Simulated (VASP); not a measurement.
Wanted: the native input for a VASP 6.6.1 run.

| Property | Result |
| --- | --- |
| Task | single point |
| Functional | PBE |
| Potentials or basis | VASP PAW PBE potentials, release 64 (Au) |
| Cutoff | 520 eV |
| k mesh | 16 × 16 × 5 |
| Occupations | fermi-dirac, width 0.1 eV |
| Spin | no spin polarisation |
| Dipole correction | no |
| Further INCAR settings | ALGO = Normal; EDIFF = 1e-06; NBANDS = 30 |

The structure of Au lies in POSCAR:

```
Au
1.0
    2.7962569959      0.0000000000      0.0000000000
   -1.3981284979      2.4216295940      0.0000000000
    0.0000000000      0.0000000000      9.3476071077
Au
4
Direct
    1.0000000000      1.0000000000      0.0000000000
    1.0000000000      0.0000000000      0.5000000000
    0.3333333333      0.6666666667      0.2500000000
    0.6666666667      0.3333333333      0.7500000000
```

This isn't the form of Au at room conditions, which is fcc.

The input as run:

INCAR

```
SYSTEM = Au
  ALGO = Normal
  EDIFF = 1E-6
  ENCUT = 520
  GGA = PE
  ISIF = 2
  ISMEAR = -1
  LASPH = .True.
  LCHARG = .True.
  LELF = .True.
  LREAL = .False.
  LVHAR = .True.
  LWAVE = .False.
  NBANDS = 30
  NELM = 80
  PREC = Accurate
  SIGMA = 0.1
```

KPOINTS

```
k-points
0
Gamma
  16 16 5
  0 0 0
```

Potentials or basis: VASP PAW PBE potentials, release 64 (Au).

The run is started by

```bash
$ cat potpaw_PBE.64/Au/POTCAR > POTCAR
$ mpirun -np 1 vasp_std > vasp.out
```

Results of the run:

| Item | Value |
| --- | --- |
| Pressure | 25.5 GPa |
| Band gap on the k mesh | zero (bands 22 and 23 overlap by 5.49 eV) |

Caveat: the cell stands under pressure; spin-orbit coupling is left out, which moves the levels of the heavy elements.

It took 54 s on 1 thread of Intel(R) Xeon(R) 6975P-C (Granite Rapids) (shared host), peak memory 0.27 GiB.
